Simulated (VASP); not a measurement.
# Zn7H4Se7 in VASP: single point with PBEsol

Aim: the single point of Zn7H4Se7 with PBEsol.

All numbers are computed with VASP 6.6.1; they aren't measurements. Logs are shortened: lines on timing, memory, paths and dates and some standing lists are left out, and cuts for length are marked.

### Step 1. The cell of the first run

The cell holds a wire or tube with vacuum around it, 18 atoms: a = 23.800 Å, b = 9.500 Å, c = 6.981 Å, α = 90.00°, β = 90.00°, γ = 90.00°.

### Step 2. Single point, PBEsol

Input file INCAR:

```
SYSTEM = Zn7H4Se7
PREC     = Accurate       ! precision mode
ENCUT    = 400            ! plane-wave cutoff, eV
EDIFF    = 1E-6           ! SCF threshold, eV
ISMEAR   = 0              ! smearing method
SIGMA    = 0.05           ! smearing width, eV
LREAL    = .FALSE.        ! projectors in reciprocal space
LASPH    = .TRUE.         ! aspherical terms in the spheres
NELM     = 120            ! most SCF steps
ALGO     = Normal         ! electronic algorithm
ISIF     = 2              ! what is computed and relaxed
LWAVE    = .FALSE.        ! write WAVECAR
LCHARG   = .FALSE.        ! write CHGCAR
GGA      = PS             ! functional
NBANDS   = 80             ! bands
GGA_COMPAT= .FALSE.
```

Input file KPOINTS:

```
Automatic mesh
0
G
  1 1 5
  0 0 0
```

Input file POSCAR:

```
Zn7H4Se7
1.0
   23.8000000000      0.0000000000      0.0000000000
    0.0000000000      9.5000000000      0.0000000000
    0.0000000000      0.0000000000      6.9806803621
Zn Se H
7 7 4
Direct
    0.7540103584      0.4895073795      0.3333333333
    0.5846701195      0.4895073795      0.3333333333
    0.6693402389      0.4895073795      0.8333333333
    0.4153298805      0.4895073795      0.3333333333
    0.5000000000      0.4895073795      0.8333333333
    0.2459896416      0.4895073795      0.3333333333
    0.3306597611      0.4895073795      0.8333333333
    0.6693402389      0.5104926205      0.1666666667
    0.7540103584      0.5104926205      0.6666666667
    0.5000000000      0.5104926205      0.1666666667
    0.5846701195      0.5104926205      0.6666666667
    0.3306597611      0.5104926205      0.1666666667
    0.4153298805      0.5104926205      0.6666666667
    0.2459896416      0.5104926205      0.6666666667
    0.8102053018      0.5034351316      0.2227178770
    0.1897946982      0.5034351316      0.2227178770
    0.8073049176      0.4972837202      0.7715729381
    0.1926950824      0.4972837202      0.7715729381
```

Potentials or basis: VASP PAW PBE potentials, release 64 (Zn, Se, H).

Run with:

```sh
$ cat potpaw_PBE.64/Zn/POTCAR potpaw_PBE.64/Se/POTCAR potpaw_PBE.64/H/POTCAR > POTCAR
$ mpirun -np 1 vasp_std > vasp.out
```

OUTCAR:

```text
SYSTEM = Zn7H4Se7
   PREC = Accurate
   ENCUT = 400
   EDIFF = 1E-6
   ISMEAR = 0
   LREAL = .FALSE.
   LASPH = .TRUE.
   NELM = 120
   ISIF = 2
   GGA = PS

 ion  position               nearest neighbor table
   1  0.754  0.490  0.333-  15 1.55   9 2.34   8 2.34
   2  0.585  0.490  0.333-   8 2.34  11 2.34  10 2.34
   3  0.669  0.490  0.833-  11 2.34   8 2.34   9 2.34
   4  0.415  0.490  0.333-  12 2.34  13 2.34  10 2.34
   5  0.500  0.490  0.833-  10 2.34  11 2.34  13 2.34
   6  0.246  0.490  0.333-  16 1.55  14 2.34  12 2.34
   7  0.331  0.490  0.833-  13 2.34  12 2.34  14 2.34
   8  0.669  0.510  0.167-   2 2.34   3 2.34   1 2.34
   9  0.754  0.510  0.667-  17 1.47   1 2.34   3 2.34
  10  0.500  0.510  0.167-   5 2.34   4 2.34   2 2.34
  11  0.585  0.510  0.667-   3 2.34   2 2.34   5 2.34
  12  0.331  0.510  0.167-   4 2.34   7 2.34   6 2.34
  13  0.415  0.510  0.667-   7 2.34   4 2.34   5 2.34
  14  0.246  0.510  0.667-  18 1.47   6 2.34   7 2.34
  15  0.810  0.503  0.223-   1 1.55
  16  0.190  0.503  0.223-   6 1.55
  17  0.807  0.497  0.772-   9 1.47
  18  0.193  0.497  0.772-  14 1.47

  LATTYP: Found a simple orthorhombic cell.
 ALAT       =     6.9806803621
 B/A-ratio  =     1.3608988676
 C/A-ratio  =     3.4094097947

  Lattice vectors:

 A1 = (   0.0000000000,   0.0000000000,  -6.9806803621)
 A2 = (   0.0000000000,   9.5000000000,   0.0000000000)
 A3 = (  23.8000000000,   0.0000000000,   0.0000000000)

Analysis of symmetry for initial positions (statically):
=====================================================================
 Subroutine PRICEL returns:
 Original cell was already a primitive cell.

 Routine SETGRP: Setting up the symmetry group for a
 simple orthorhombic supercell.

 Subroutine GETGRP returns: Found  2 space group operations
 (whereof  2 operations were pure point group operations)
 out of a pool of  8 trial point group operations.

The static configuration has the point symmetry C_1h.

Analysis of symmetry for dynamics (positions and initial velocities):
=====================================================================
 Subroutine PRICEL returns:
 Original cell was already a primitive cell.

 Routine SETGRP: Setting up the symmetry group for a
 simple orthorhombic supercell.

 Subroutine GETGRP returns: Found  2 space group operations
 (whereof  2 operations were pure point group operations)
 out of a pool of  8 trial point group operations.

The dynamic configuration has the point symmetry C_1h.

 Subroutine INISYM returns: Found  2 space group operations
 (whereof  2 operations are pure point group operations),
 and found     1 'primitive' translations

----------------------------------------------------------------------------------------

                                     Primitive cell

  volume of cell :    1578.3318

  direct lattice vectors                    reciprocal lattice vectors
    23.800000000  0.000000000  0.000000000     0.042016807  0.000000000  0.000000000
     0.000000000  9.500000000  0.000000000     0.000000000  0.105263158  0.000000000
     0.000000000  0.000000000  6.980680362     0.000000000  0.000000000  0.143252512

  length of vectors
    23.800000000  9.500000000  6.980680362     0.042016807  0.105263158  0.143252512

  position of ions in fractional coordinates (direct lattice)
     0.754010358  0.489507379  0.333333333
     0.584670119  0.489507379  0.333333333
     0.669340239  0.489507379  0.833333333
     0.415329881  0.489507379  0.333333333
     0.500000000  0.489507379  0.833333333
     0.245989642  0.489507379  0.333333333
[... 10 lines left out ...]
     0.807304918  0.497283720  0.771572938
     0.192695082  0.497283720  0.771572938

  ion indices of the primitive-cell ions
   primitive index   ion index
                 1           1
                 2           2
                 3           3
                 4           4
                 5           5
                 6           6
[... 10 lines left out ...]
                17          17
                18          18

----------------------------------------------------------------------------------------

 KPOINTS: Automatic mesh

Automatic generation of k-mesh.
 Grid dimensions read from file:
 generate k-points for:    1    1    5

 Generating k-lattice:

  Cartesian coordinates                     Fractional coordinates (reciprocal lattice)
     0.042016807  0.000000000  0.000000000     1.000000000  0.000000000  0.000000000
     0.000000000  0.105263158  0.000000000     0.000000000  1.000000000  0.000000000
     0.000000000  0.000000000  0.028650502     0.000000000  0.000000000  0.200000000

  Length of vectors
     0.042016807  0.105263158  0.028650502

  Shift w.r.t. Gamma in fractional coordinates (k-lattice)
     0.000000000  0.000000000  0.000000000

 Subroutine IBZKPT returns following result:
 ===========================================

 Found      3 irreducible k-points:

 Following reciprocal coordinates:
            Coordinates               Weight
  0.000000  0.000000  0.000000      1.000000
  0.000000  0.000000  0.200000      2.000000
  0.000000  0.000000  0.400000      2.000000
   k-points           NKPTS =      3   k-points in BZ     NKDIM =      3   number of bands    NBANDS=     80
   number of dos      NEDOS =    301   number of ions     NIONS =     18
   total plane-waves  NPLWV = 491520
   dimension x,y,z NGX =   160 NGY =   64 NGZ =   48
   dimension x,y,z NGXF=   320 NGYF=  128 NGZF=   96
   ions per type =               7   7   4
   NGX,Y,Z   is equivalent  to a cutoff of  11.18, 11.20, 11.43 a.u.
   NGXF,Y,Z  is equivalent  to a cutoff of  22.35, 22.40, 22.86 a.u.
 SYSTEM =  Zn7H4Se7
   PREC   = accura    normal or accurate (medium, high low for compatibility)
   ISTART =      0    job   : 0-new  1-cont  2-samecut
   ICHARG =      2    charge: 1-file 2-atom 10-const
   ISPIN  =      1    spin polarized calculation?
   LNONCOLLINEAR =      F non collinear calculations
   LSORBIT =      F    spin-orbit coupling
   LASPH  =      T    aspherical Exc in radial PAW
   ENCUT  =  400.0 eV  29.40 Ry    5.42 a.u.  38.81 15.49 11.38*2*pi/ulx,y,z
   NELM   =    120;   NELMIN=  2; NELMDL= -5     # of ELM steps
   EDIFF  = 0.1E-05   stopping-criterion for ELM
   LREAL  =      F    real-space projection
   EDIFFG = 0.1E-04   stopping-criterion for IOM
   NSW    =      0    number of steps for IOM
   IBRION =     -1    ionic relax: 0-MD 1-quasi-New 2-CG
   NFREE  =      0    steps in history (QN), initial steepest desc. (CG)
   ISIF   =      2    stress and relaxation
   ISYM   =      2    0-nonsym 1-usesym 2-fastsym
   POTIM  = 0.5000    time-step for ionic-motion
   TEBEG  =    0.0;   TEEND  =   0.0 temperature during run
   PSTRESS=    0.0 pullay stress
   NELECT =     130.0000    total number of electrons
   NUPDOWN=      -1.0000    fix difference up-down
   EMIN   =  10.00;   EMAX   =-10.00  energy-range for DOS
   EFERMI =   0.00;   METHOD = LEGACY
   ISMEAR =     0;   SIGMA  =   0.05  broadening in eV -4-tet -1-fermi 0-gaus
   EFERMI_NEDOS =   21; number of points for ismear=-14 and -15
   IALGO  =     38    algorithm
   IMIX   =      4    mixing-type and parameters
     AMIX     =   0.40;   BMIX     =  1.00
     AMIX_MAG =   1.60;   BMIX_MAG =  1.00
  volume/ion in A,a.u.               =      87.69       591.73
  Fermi-wavevector in a.u.,A,eV,Ry     =   0.712289  1.346032  6.903001  0.507356
  Thomas-Fermi vector in A             =   1.799626
   LORBIT       =      0    0 simple, 1 ext, 2 COOP (PROOUT), +10 PAW based schemes
   GGA     = PS    functional components
   LHFCALC =     F    Hartree Fock is set to
   AEXX    =    0.0000 exact exchange contribution
   IVDW    =     0    specifies the selected vdW correction
   LEPSILON=     F    determine dielectric tensor
   LRPA    =     F    only Hartree local field effects (RPA)
 non-spin polarized calculation
 Gauss-broadening in eV      SIGMA  =   0.05
  energy-cutoff  :      400.00
  volume of cell :     1578.33
 maximum number of plane-waves:     28705
 NGX is ok and might be reduce to   160

 number of electron     130.0000075 magnetization

 Free energy of the ion-electron system (eV)
  ---------------------------------------------------
  ext. energy  EPLUGINS =         0.00000000
  ---------------------------------------------------
  free energy    TOTEN  =       -53.20873287 eV

  energy without entropy =      -53.20873287  energy(sigma->0) =      -53.20873287

 E-fermi :  -4.2615     XC(G=0):  -2.9403

 val. band max:       -4.4962723824   @ k =   0.0000   0.0000   0.0000
 cond. band min:      -2.1451995659   @ k =   0.0000   0.0000   0.0000
 fundamental gap:      2.3510728166
 Fermi energy:        -4.2615444109

 k-point     1 :       0.0000    0.0000    0.0000
  band No.  band energies     occupation
      1     -17.2700      2.00000
      2     -17.2650      2.00000
      3     -16.8186      2.00000
      4     -16.5521      2.00000
      5     -16.2654      2.00000
      6     -16.2317      2.00000
[... 69 lines left out ...]
     76       0.6510      0.00000
     77       0.8964      0.00000

 k-point     2 :       0.0000    0.0000    0.2000
  band No.  band energies     occupation
      1     -17.2598      2.00000
      2     -17.2561      2.00000
      3     -16.7775      2.00000
      4     -16.5308      2.00000
      5     -16.3234      2.00000
      6     -16.2410      2.00000
[... 69 lines left out ...]
     76       0.6302      0.00000
     77       0.6798      0.00000

 k-point     3 :       0.0000    0.0000    0.4000
  band No.  band energies     occupation
      1     -17.2434      2.00000
      2     -17.2416      2.00000
      3     -16.6690      2.00000
      4     -16.4777      2.00000
      5     -16.4597      2.00000
      6     -16.3163      2.00000
[... 69 lines left out ...]
     76       0.3255      0.00000
     77       0.5360      0.00000
 [bands above 77 left out]

------------------------ aborting loop because EDIFF is reached ----------------------------------------

  FORCE on cell =-STRESS in cart. coord.  units (eV):
  Direction    XX          YY          ZZ          XY          YZ          ZX
  --------------------------------------------------------------------------------------
  -------------------------------------------------------------------------------------
  Total        0.3521670     -0.5614204      1.7742126      0.0000000      0.1337186      0.0000000
  in kB        0.3574875     -0.5699024      1.8010175      0.0000000      0.1357388      0.0000000
  external PRESSURE =       0.5295342 kB  Pullay stress =       0.0000000 kB

 VOLUME and BASIS-vectors are now :
 -----------------------------------------------------------------------------
  energy-cutoff  :      400.00
  volume of cell :     1578.33
      direct lattice vectors                 reciprocal lattice vectors
    23.800000000  0.000000000  0.000000000     0.042016807  0.000000000  0.000000000
     0.000000000  9.500000000  0.000000000     0.000000000  0.105263158  0.000000000
     0.000000000  0.000000000  6.980680362     0.000000000  0.000000000  0.143252512

 POSITION                                       TOTAL-FORCE (eV/Angst)
 -----------------------------------------------------------------------------------
     17.94545      4.65032      2.32689         0.746413      0.074711     -0.679141
     13.91515      4.65032      2.32689         0.058183      0.006781     -0.191592
     15.93030      4.65032      5.81723        -0.022758     -0.049900      0.386623
      9.88485      4.65032      2.32689        -0.058183      0.006781     -0.191592
     11.90000      4.65032      5.81723        -0.000000     -0.025151      0.138138
      5.85455      4.65032      2.32689        -0.746413      0.074711     -0.679141
[... 10 lines left out ...]
     19.21386      4.72420      5.38610         0.028608     -0.187372      0.114622
      4.58614      4.72420      5.38610        -0.028608     -0.187372      0.114622
 -----------------------------------------------------------------------------------
    total drift:                               -0.000000     -0.005012      0.001104

  FREE ENERGIE OF THE ION-ELECTRON SYSTEM (eV)
  ---------------------------------------------------
  free  energy   TOTEN  =       -53.2087328733 eV

  energy  without entropy=      -53.2087328733  energy(sigma->0) =      -53.20873287
```

Wall time 17 min (1 thread of Oxide Virtual Turin-like, shared host); peak memory 1 GiB.

What came out:

| Property | Result |
| --- | --- |
| Free energy | -53.2087 eV |
| Largest force | 1.012 eV/Å |
| Band gap on the k mesh | 2.35 eV |

Forces in eV/Å, atoms in the order of the input:
```
Zn   0.746  0.075 -0.679
Zn   0.058  0.007 -0.192
Zn  -0.023 -0.050  0.387
Zn  -0.058  0.007 -0.192
Zn   0.000 -0.025  0.138
Zn  -0.746  0.075 -0.679
Zn   0.023 -0.050  0.387
Se  -0.291 -0.006  0.317
Se  -0.569  0.281 -0.031
Se   0.000  0.007  0.044
Se   0.135  0.025 -0.022
Se   0.291 -0.006  0.317
Se  -0.135  0.025 -0.022
Se   0.569  0.281 -0.031
H    0.018 -0.135  0.015
H   -0.018 -0.135  0.015
H    0.029 -0.187  0.115
H   -0.029 -0.187  0.115
```

Caveat: the PAW data sets were made with another functional, which shifts forces and pressure a little.
